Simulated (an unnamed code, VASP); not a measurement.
## ReS: VASP beside the unnamed code

POSCAR

```
ReS
1.0
    0.0000000000      2.6046948912      2.6046948912
    2.6046948912      0.0000000000      2.6046948912
    2.6046948912      2.6046948912      0.0000000000
Re S
1 1
Direct
    0.0000000000      0.0000000000      0.0000000000
    0.2500000000      0.2500000000      0.2500000000
```

Contents of INCAR.step1:

```
SYSTEM = ReS
  PREC = Accurate
  ENCUT = 610
  ISMEAR = 0
  SIGMA = 0.05
  LREAL = .False.
  LASPH = .True.
  NELM = 200
  ISPIN = 2
  MAGMOM = -0.13 0
  LMAXMIX = 4
  NBANDS = 22
  GGA = PE
  ALGO = Normal
  EDIFF = 1E-5
  LWAVE = .True.
  LCHARG = .False.
  GGA_COMPAT = .False.
```

File INCAR.step2:

```
SYSTEM = ReS
  PREC = Accurate
  ENCUT = 610
  EDIFF = 1E-6
  ISMEAR = 0
  SIGMA = 0.05
  LREAL = .False.
  LASPH = .True.
  NELM = 200
  ALGO = Normal
  ISIF = 2
  LWAVE = .False.
  LCHARG = .True.
  ISPIN = 2
  MAGMOM = -0.13 0
  LORBIT = 11
  LMAXMIX = 4
  METAGGA = R2SCAN
  LMIXTAU = .True.
  LELF = .True.
  LVHAR = .True.
  NBANDS = 22
  ISTART = 1
  GGA_COMPAT = .False.
```

File KPOINTS:

```
Automatic mesh
0
Gamma
  12 12 12
  0 0 0
```

Input for the unnamed code:

```yaml
crystal:
  lattice:
    - [0.0, 2.6046948912, 2.6046948912]
    - [2.6046948912, 0.0, 2.6046948912]
    - [2.6046948912, 2.6046948912, 0.0]
  atoms:
    - { symbol: Re, position: [0.0, 0.0, 0.0], spin: -0.13 }
    - { symbol: S, position: [0.25, 0.25, 0.25] }
basis:
  ecutwfc: 500
  ecutrho_ratio: 4
kpoints:
  mp_grid: { grid: [12, 12, 12] }
hamiltonian:
  xc: r2scan
scf:
  occupations: { method: gaussian, width: 0.05 }
output:
  forces: true
  stress: true
  eigenvalues: true
  populations: true
magnetization:
  spin_polarized: true
```

Alike in both runs: task single point; functional r2SCAN; k mesh 12 × 12 × 12; occupations gaussian, width 0.05 eV; collinear spin.

```csv
,VASP,unnamed code
version,VASP 6.6.1,unnamed code
potentials or method,"VASP PAW PBE potentials, release 64 (Re_sv_GW, S)","scalar-relativistic, plane waves, PAW"
plane-wave cutoff (eV),610,500
valence electrons in the cell,21,21
```

VASP gave:

| Property | Result |
| --- | --- |
| gap on the k mesh at the Fermi level (eV) | none |
| pressure (GPa) | -0.5 |
| net moment per atom (μB) | 0.12 |
| size of the moment on the site where the two differ most (μB) | 0.24 |

Estimate the unnamed code's values.

gap on the k mesh at the Fermi level (eV): none; pressure (GPa): 0.0; net moment per atom (μB): 0.10; size of the moment on the site where the two differ most (μB): 0.12.

VASP's potentials were made for PBE, not for r2SCAN. Site moments also hang on the region over which each program counts them. A gap of «none» marks a metal or a gap that the smearing closes. The functional is the same, so the differences come from potentials, cutoffs and numerics. The unnamed code's warnings: stability check not made.

Spin-orbit coupling is off throughout.

Time and hardware:

- unnamed code: 24 s of wall time on 2 threads of an Arm Neoverse V1, started by `dft run input.yaml --threads 2 --pin off --max-ram 2662MiB --backend cpu --events-out ev --progress --plain --runs-dir out`.

Each run was timed once on a shared host, so it is rough. A run may also have computed things that aren't shown. The unnamed code was a development build. These times show the scale of the cost.
